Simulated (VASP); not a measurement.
Input of a VASP 6.6.1 run:

File POSCAR:

```
SnSe
1.0
    0.0000000000      3.3639844455      3.2711384748
    3.3639844455      0.0000000000      3.2711384748
    3.3639844455      3.3639844455      0.0000000000
Sn Se
1 1
Direct
    0.0000000000      0.0000000000      0.0000000000
    0.2500000000      0.2500000000      0.2500000000
```

File INCAR.step1:

```
SYSTEM = SnSe
PREC = Accurate
ENCUT = 520
EDIFF = 1E-5
ISMEAR = -1
SIGMA = 0.02
LREAL = .FALSE.
LASPH = .TRUE.
NELM = 100
ALGO = Normal
ISIF = 2
LWAVE = .TRUE.
LCHARG = .FALSE.
NBANDS = 17
GGA = PE
```

INCAR.step2

```
SYSTEM = SnSe
PREC = Accurate
ENCUT = 520
EDIFF = 1E-6
ISMEAR = -1
SIGMA = 0.02
LREAL = .FALSE.
LASPH = .TRUE.
NELM = 100
ALGO = Normal
ISIF = 2
LWAVE = .FALSE.
LCHARG = .FALSE.
GGA = PE
LHFCALC = .TRUE.
HFSCREEN = 0.2079
PRECFOCK = Normal
NBANDS = 17
ISTART = 1
```

KPOINTS

```
regular mesh
0
G
  4 4 4
  0 0 0
```

Potentials or basis: VASP PAW PBE potentials, release 64 (Sn_d, Se).

Launch:

```bash
$ cat potpaw_PBE.64/Sn_d/POTCAR potpaw_PBE.64/Se/POTCAR > POTCAR
$ cp INCAR.step1 INCAR
$ mpirun -np 1 vasp_std > vasp.out
$ cp INCAR.step2 INCAR
$ mpirun -np 1 vasp_std > vasp.out
```

(1) Predict the band gap on the k mesh.

(2) Estimate the pressure.

## Answers

(1) 0.07 eV (least direct gap 0.95 eV).

(2) 1.0 GPa.

Caveat: the cell differs from its parent crystal (uniaxial z strain -2.8%); the structure was generated, so it needn't be the stable form of SnSe; the PAW data sets were made with another functional, which shifts forces and pressure a little; spin-orbit coupling is left out, which moves the levels of the heavy elements.

Run time: the HSE06 single point behind this (2 atoms in its input) took 23 min of wall time on one MPI rank of Intel Xeon Platinum 8488C (Sapphire Rapids). The host was shared with other jobs.
